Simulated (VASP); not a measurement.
# BaHgI4 (P4/mmm) in VASP: notebook

Runs on BaHgI4. Level: PBE. Tasks: single point.

All numbers are computed with VASP 6.6.1; they aren't measurements. Logs are shortened: lines on timing, memory, paths and dates and some standing lists are left out, and cuts for length are marked.

### Step 1. The cell of the first run

It takes space group P4/mmm (No. 123, tetragonal). Conventional cell: a = 5.539 Å, b = 5.539 Å, c = 11.018 Å, α = 90.00°, β = 90.00°, γ = 90.00°. Ba (site symmetry 4/mmm) has 8 I at 4.33 Å and 4 Ba at 5.54 Å within 5.7 Å. Within 3.7 Å of Hg (site symmetry 4/mmm) lie 6 I at 2.77 to 3.65 Å. I (site symmetry mmm) has 2 Hg at 2.77 Å within 3.7 Å. I (site symmetry 4mm) has 1 Hg at 3.65 Å and 5 I at 3.71 to 4.58 Å and 4 Ba at 4.33 Å within 4.8 Å.

The cell was generated, and may not be a known phase.

### Step 2. Single point, PBE

INCAR reads:

```
  ALGO = Normal
  EDIFF = 1E-6
  ENCUT = 500
  GGA = PE
  GGA_COMPAT = F
  ISIF = 2
  ISMEAR = 0
  LASPH = T
  LCHARG = T
  LELF = T
  LREAL = F
  LVHAR = T
  LWAVE = F
  NBANDS = 34
  NELM = 120
  PREC = Accurate
  SIGMA = 0.15
```

KPOINTS reads:

```
k-points
0
Gamma
  3 3 2
```

POSCAR reads:

```
BaHgI4
1.0
    5.5386902596      0.0000000000      0.0000000000
    0.0000000000      5.5386902596      0.0000000000
    0.0000000000      0.0000000000     11.0180867093
Ba Hg I
1 1 4
Direct
    0.5000000000      0.5000000000      0.5000000000
    0.0000000000      0.0000000000      0.0000000000
    0.5000000000      0.0000000000      0.0000000000
    0.0000000000      0.5000000000      0.0000000000
    0.0000000000      0.0000000000      0.3315782427
    0.0000000000      0.0000000000      0.6684217573
```

Potentials or basis: VASP PAW PBE potentials, release 64 (Ba_sv, Hg, I).

Started as:

```bash
> cat potpaw_PBE.64/Ba_sv/POTCAR potpaw_PBE.64/Hg/POTCAR potpaw_PBE.64/I/POTCAR > POTCAR
> mpirun -np 1 vasp_std > vasp.out
```

OUTCAR:

```text
EDIFF = 1E-6
   ENCUT = 500
   GGA = PE
   ISIF = 2
   ISMEAR = 0
   LASPH = T
   LREAL = F
   NELM = 120
   PREC = Accurate

 ion  position               nearest neighbor table
   1  0.500  0.500  0.500-
   2  0.000  0.000  0.000-   3 2.77   4 2.77   4 2.77   3 2.77   5 3.65   6 3.65
   3  0.500  0.000  0.000-   2 2.77   2 2.77
   4  0.000  0.500  0.000-   2 2.77   2 2.77
   5  0.000  0.000  0.332-   2 3.65
   6  0.000  0.000  0.668-   2 3.65

  LATTYP: Found a simple tetragonal cell.
 ALAT       =     5.5386902596
 C/A-ratio  =     1.9892946153

  Lattice vectors:

 A1 = (   5.5386902596,   0.0000000000,   0.0000000000)
 A2 = (   0.0000000000,   5.5386902596,   0.0000000000)
 A3 = (   0.0000000000,   0.0000000000,  11.0180867093)

Analysis of symmetry for initial positions (statically):
=====================================================================
 Subroutine PRICEL returns:
 Original cell was already a primitive cell.

 Routine SETGRP: Setting up the symmetry group for a
 simple tetragonal supercell.

 Subroutine GETGRP returns: Found 16 space group operations
 (whereof 16 operations were pure point group operations)
 out of a pool of 16 trial point group operations.

The static configuration has the point symmetry D_4h.

Analysis of symmetry for dynamics (positions and initial velocities):
=====================================================================
 Subroutine PRICEL returns:
 Original cell was already a primitive cell.

 Routine SETGRP: Setting up the symmetry group for a
 simple tetragonal supercell.

 Subroutine GETGRP returns: Found 16 space group operations
 (whereof 16 operations were pure point group operations)
 out of a pool of 16 trial point group operations.

The dynamic configuration has the point symmetry D_4h.

 Subroutine INISYM returns: Found 16 space group operations
 (whereof 16 operations are pure point group operations),
 and found     1 'primitive' translations

----------------------------------------------------------------------------------------

                                     Primitive cell

  volume of cell :     338.0028

  direct lattice vectors                    reciprocal lattice vectors
     5.538690260  0.000000000  0.000000000     0.180548099  0.000000000  0.000000000
     0.000000000  5.538690260  0.000000000     0.000000000  0.180548099  0.000000000
     0.000000000  0.000000000 11.018086709     0.000000000  0.000000000  0.090759859

  length of vectors
     5.538690260  5.538690260 11.018086709     0.180548099  0.180548099  0.090759859

  position of ions in fractional coordinates (direct lattice)
     0.500000000  0.500000000  0.500000000
     0.000000000  0.000000000  0.000000000
     0.500000000  0.000000000  0.000000000
     0.000000000  0.500000000  0.000000000
     0.000000000  0.000000000  0.331578243
     0.000000000  0.000000000  0.668421757

  ion indices of the primitive-cell ions
   primitive index   ion index
                 1           1
                 2           2
                 3           3
                 4           4
                 5           5
                 6           6

----------------------------------------------------------------------------------------

 KPOINTS: k-points

Automatic generation of k-mesh.
 Grid dimensions read from file:
 generate k-points for:    3    3    2

 Generating k-lattice:

  Cartesian coordinates                     Fractional coordinates (reciprocal lattice)
     0.060182700  0.000000000  0.000000000     0.333333333  0.000000000  0.000000000
     0.000000000  0.060182700  0.000000000     0.000000000  0.333333333  0.000000000
     0.000000000  0.000000000  0.045379930     0.000000000  0.000000000  0.500000000

  Length of vectors
     0.060182700  0.060182700  0.045379930

  Shift w.r.t. Gamma in fractional coordinates (k-lattice)
     0.000000000  0.000000000  0.000000000

 Subroutine IBZKPT returns following result:
 ===========================================

 Found      6 irreducible k-points:

 Following reciprocal coordinates:
            Coordinates               Weight
  0.000000  0.000000  0.000000      1.000000
  0.333333  0.000000  0.000000      4.000000
  0.333333  0.333333  0.000000      4.000000
  0.000000  0.000000  0.500000      1.000000
  0.333333  0.000000  0.500000      4.000000
  0.333333  0.333333  0.500000      4.000000
   k-points           NKPTS =      6   k-points in BZ     NKDIM =      6   number of bands    NBANDS=     34
   number of dos      NEDOS =    301   number of ions     NIONS =      6
   total plane-waves  NPLWV = 128000
   dimension x,y,z NGX =    40 NGY =   40 NGZ =   80
   dimension x,y,z NGXF=    80 NGYF=   80 NGZF=  160
   ions per type =               1   1   4
   NGX,Y,Z   is equivalent  to a cutoff of  12.01, 12.01, 12.07 a.u.
   NGXF,Y,Z  is equivalent  to a cutoff of  24.01, 24.01, 24.14 a.u.
 SYSTEM =  unknown system
   PREC   = accura    normal or accurate (medium, high low for compatibility)
   ISTART =      0    job   : 0-new  1-cont  2-samecut
   ICHARG =      2    charge: 1-file 2-atom 10-const
   ISPIN  =      1    spin polarized calculation?
   LNONCOLLINEAR =      F non collinear calculations
   LSORBIT =      F    spin-orbit coupling
   LASPH  =      T    aspherical Exc in radial PAW
   ENCUT  =  500.0 eV  36.75 Ry    6.06 a.u.  10.10 10.10 20.09*2*pi/ulx,y,z
   NELM   =    120;   NELMIN=  2; NELMDL= -5     # of ELM steps
   EDIFF  = 0.1E-05   stopping-criterion for ELM
   LREAL  =      F    real-space projection
   EDIFFG = 0.1E-04   stopping-criterion for IOM
   NSW    =      0    number of steps for IOM
   IBRION =     -1    ionic relax: 0-MD 1-quasi-New 2-CG
   NFREE  =      0    steps in history (QN), initial steepest desc. (CG)
   ISIF   =      2    stress and relaxation
   ISYM   =      2    0-nonsym 1-usesym 2-fastsym
   POTIM  = 0.5000    time-step for ionic-motion
   TEBEG  =    0.0;   TEEND  =   0.0 temperature during run
   PSTRESS=    0.0 pullay stress
   NELECT =      50.0000    total number of electrons
   NUPDOWN=      -1.0000    fix difference up-down
   EMIN   =  10.00;   EMAX   =-10.00  energy-range for DOS
   EFERMI =   0.00;   METHOD = LEGACY
   ISMEAR =     0;   SIGMA  =   0.15  broadening in eV -4-tet -1-fermi 0-gaus
   EFERMI_NEDOS =   21; number of points for ismear=-14 and -15
   IALGO  =     38    algorithm
   IMIX   =      4    mixing-type and parameters
     AMIX     =   0.40;   BMIX     =  1.00
     AMIX_MAG =   1.60;   BMIX_MAG =  1.00
  volume/ion in A,a.u.               =      56.33       380.16
  Fermi-wavevector in a.u.,A,eV,Ry     =   0.865814  1.636152 10.199394  0.749634
  Thomas-Fermi vector in A             =   1.984112
   LORBIT       =      0    0 simple, 1 ext, 2 COOP (PROOUT), +10 PAW based schemes
   GGA     = PE    functional components
   LHFCALC =     F    Hartree Fock is set to
   AEXX    =    0.0000 exact exchange contribution
   IVDW    =     0    specifies the selected vdW correction
   LEPSILON=     F    determine dielectric tensor
   LRPA    =     F    only Hartree local field effects (RPA)
 non-spin polarized calculation
 Gauss-broadening in eV      SIGMA  =   0.15
  energy-cutoff  :      500.00
  volume of cell :      338.00
 maximum number of plane-waves:      8618
   NGX = 21   NGY = 21   NGZ = 41

 number of electron      49.9999984 magnetization

 Free energy of the ion-electron system (eV)
  ---------------------------------------------------
  ext. energy  EPLUGINS =         0.00000000
  ---------------------------------------------------
  free energy    TOTEN  =       -11.55291137 eV

  energy without entropy =      -11.52291774  energy(sigma->0) =      -11.53791456

 E-fermi :   0.9904     XC(G=0):  -6.7590

 val. band max:        0.9188315115   @ k =   0.3333   0.3333   0.5000
 cond. band min:       1.9780723587   @ k =   0.0000   0.0000   0.0000
 fundamental gap:      1.0592408472
 Fermi energy:         0.9903525688

 k-point     1 :       0.0000    0.0000    0.0000
  band No.  band energies     occupation
      1     -29.4034      2.00000
      2     -14.4577      2.00000
      3     -14.3952      2.00000
      4     -14.3952      2.00000
      5     -11.7613      2.00000
      6     -11.0447      2.00000
[... 26 lines left out ...]
     33       4.4997      0.00000
     34       6.2226      0.00000

 k-point     2 :       0.3333    0.0000    0.0000
  band No.  band energies     occupation
      1     -29.4031      2.00000
      2     -14.4554      2.00000
      3     -14.4120      2.00000
      4     -14.3937      2.00000
      5     -11.5253      2.00000
      6     -11.0650      2.00000
[... 26 lines left out ...]
     33       5.3114      0.00000
     34       5.6600      0.00000

 k-point     3 :       0.3333    0.3333    0.0000
  band No.  band energies     occupation
      1     -29.4028      2.00000
      2     -14.4539      2.00000
      3     -14.4090      2.00000
      4     -14.4074      2.00000
      5     -11.2762      2.00000
      6     -11.0614      2.00000
[... 26 lines left out ...]
     33       5.1747      0.00000
     34       5.2564      0.00000

 k-point     4 :       0.0000    0.0000    0.5000
  band No.  band energies     occupation
      1     -29.4034      2.00000
      2     -14.4577      2.00000
      3     -14.3952      2.00000
      4     -14.3952      2.00000
      5     -11.7599      2.00000
      6     -11.0447      2.00000
[... 26 lines left out ...]
     33       4.1329      0.00000
     34       6.3249      0.00000

 k-point     5 :       0.3333    0.0000    0.5000
  band No.  band energies     occupation
      1     -29.4031      2.00000
      2     -14.4554      2.00000
      3     -14.4120      2.00000
      4     -14.3937      2.00000
      5     -11.5236      2.00000
      6     -11.0650      2.00000
[... 26 lines left out ...]
     33       5.3852      0.00000
     34       5.4478      0.00000

 k-point     6 :       0.3333    0.3333    0.5000
  band No.  band energies     occupation
      1     -29.4028      2.00000
      2     -14.4539      2.00000
      3     -14.4090      2.00000
      4     -14.4074      2.00000
      5     -11.2741      2.00000
      6     -11.0615      2.00000
[... 26 lines left out ...]
     33       4.6788      0.00000
     34       5.4037      0.00000

------------------------ aborting loop because EDIFF is reached ----------------------------------------

  FORCE on cell =-STRESS in cart. coord.  units (eV):
  Direction    XX          YY          ZZ          XY          YZ          ZX
  --------------------------------------------------------------------------------------
  -------------------------------------------------------------------------------------
  Total        0.1192597      0.1192597      0.1060003      0.0000000      0.0000000      0.0000000
  in kB        0.5653066      0.5653066      0.5024552      0.0000000      0.0000000      0.0000000
  external PRESSURE =       0.5443562 kB  Pullay stress =       0.0000000 kB

 VOLUME and BASIS-vectors are now :
 -----------------------------------------------------------------------------
  energy-cutoff  :      500.00
  volume of cell :      338.00
      direct lattice vectors                 reciprocal lattice vectors
     5.538690260  0.000000000  0.000000000     0.180548099  0.000000000  0.000000000
     0.000000000  5.538690260  0.000000000     0.000000000  0.180548099  0.000000000
     0.000000000  0.000000000 11.018086709     0.000000000  0.000000000  0.090759859

 POSITION                                       TOTAL-FORCE (eV/Angst)
 -----------------------------------------------------------------------------------
      2.76935      2.76935      5.50904         0.000000     -0.000000      0.000000
      0.00000      0.00000      0.00000         0.000000     -0.000000      0.000000
      2.76935      0.00000      0.00000         0.000000     -0.000000      0.000000
      0.00000      2.76935      0.00000         0.000000     -0.000000      0.000000
      0.00000      0.00000      3.65336         0.000000      0.000000     -0.002224
      0.00000      0.00000      7.36473        -0.000000      0.000000      0.002224
 -----------------------------------------------------------------------------------
    total drift:                                0.000000      0.000000      0.000000

  FREE ENERGIE OF THE ION-ELECTRON SYSTEM (eV)
  ---------------------------------------------------
  free  energy   TOTEN  =       -11.5529113738 eV

  energy  without entropy=      -11.5229177372  energy(sigma->0) =      -11.53791456
```

Wall time 57 s (1 thread of Intel Xeon 8481C, shared host); peak memory 0.38 GiB.

Results:

| Item | Value |
| --- | --- |
| Free energy | -11.5529 eV |
| Pressure | 0.1 GPa |
| Band gap on the k mesh | zero (bands 25 and 26 overlap by 0.54 eV) |

Forces on the atoms (eV/Å):
```
Ba   0.000  0.000  0.000
Hg   0.000  0.000  0.000
I    0.000  0.000  0.000
I    0.000  0.000  0.000
I    0.000  0.000 -0.002
I    0.000  0.000  0.002
```

Caveat: the k points lie up to 0.38 Å⁻¹ apart, too coarse for converged energies and pressures of a metal; spin-orbit coupling is left out, which moves the levels of the heavy elements.

### Step 3. Single point, PBE

This run uses another cell than the first one, of 43.58 Å³/atom.

INCAR reads:

```
SYSTEM = BaHgI4
  PREC = Accurate
  ENCUT = 500
  EDIFF = 1E-6
  ISMEAR = 0
  SIGMA = 0.15
  LREAL = .FALSE.
  LASPH = .TRUE.
  NELM = 120
  ALGO = Normal
  ISIF = 2
  LWAVE = .FALSE.
  LCHARG = .FALSE.
  GGA = PE
  NBANDS = 34
  GGA_COMPAT = .FALSE.
```

KPOINTS reads:

```
regular mesh
0
G
  2 2 2
  0 0 0
```

POSCAR reads:

```
BaHgI4
1.0
    5.6703951464      0.0000000000      0.0000000000
    0.0000000000      5.6703951464      0.0000000000
    0.0000000000      0.0000000000      8.1318238701
Ba Hg I
1 1 4
Direct
    0.0000000000      0.0000000000      0.5000000000
    0.5000000000      0.5000000000      0.0000000000
    0.0000000000      0.5000000000      0.2333638237
    0.5000000000      0.0000000000      0.2333638237
    0.0000000000      0.5000000000      0.7666361763
    0.5000000000      0.0000000000      0.7666361763
```

Potentials or basis: VASP PAW PBE potentials, release 64 (Ba_sv, Hg, I).

Started as:

```bash
> cat potpaw_PBE.64/Ba_sv/POTCAR potpaw_PBE.64/Hg/POTCAR potpaw_PBE.64/I/POTCAR > POTCAR
> mpirun -np 1 vasp_std > vasp.out
```

Wall time 2.3 min (1 thread of Intel Xeon 8481C, shared host); peak memory 0.34 GiB.

It converged, with:

```yaml
Free_energy: -13.0087 eV
Pressure: 0.3 GPa
Largest_force: 0.025 eV/Å
Band_gap_on_the_k_mesh: zero (bands 25 and 26 overlap by 0.13 eV)
```

Forces on the atoms (eV/Å):
```
Ba   0.000  0.000  0.000
Hg   0.000  0.000  0.000
I    0.000  0.000 -0.025
I    0.000  0.000 -0.025
I    0.000  0.000  0.025
I    0.000  0.000  0.025
```

Levels at points of the mesh, in eV from the Fermi level:
| k point | band 23 | band 24 | band 25 | band 26 | band 27 | band 28 |
| --- | --- | --- | --- | --- | --- | --- |
| (0.00, 0.00, 0.00) | -0.58 | -0.27 | -0.27 | -0.05 | 3.48 | 4.01 |
| (0.50, 0.00, 0.00) | -1.02 | -0.55 | -0.22 | 0.71 | 3.86 | 3.97 |
| (0.50, 0.50, 0.00) | -0.09 | -0.06 | 0.01 | 0.08 | 4.12 | 4.41 |
| (0.00, 0.00, 0.50) | -0.71 | -0.24 | -0.24 | -0.12 | 3.31 | 4.06 |
| (0.50, 0.00, 0.50) | -1.25 | -1.22 | -1.12 | 0.93 | 4.21 | 4.39 |
| (0.50, 0.50, 0.50) | -0.23 | -0.07 | -0.01 | 0.54 | 3.56 | 4.44 |

Caveat: the k points lie up to 0.55 Å⁻¹ apart; spin-orbit coupling is left out, which moves the levels of the heavy elements.

The gap in the log of VASP goes by the Fermi energy; the results here count the filled bands.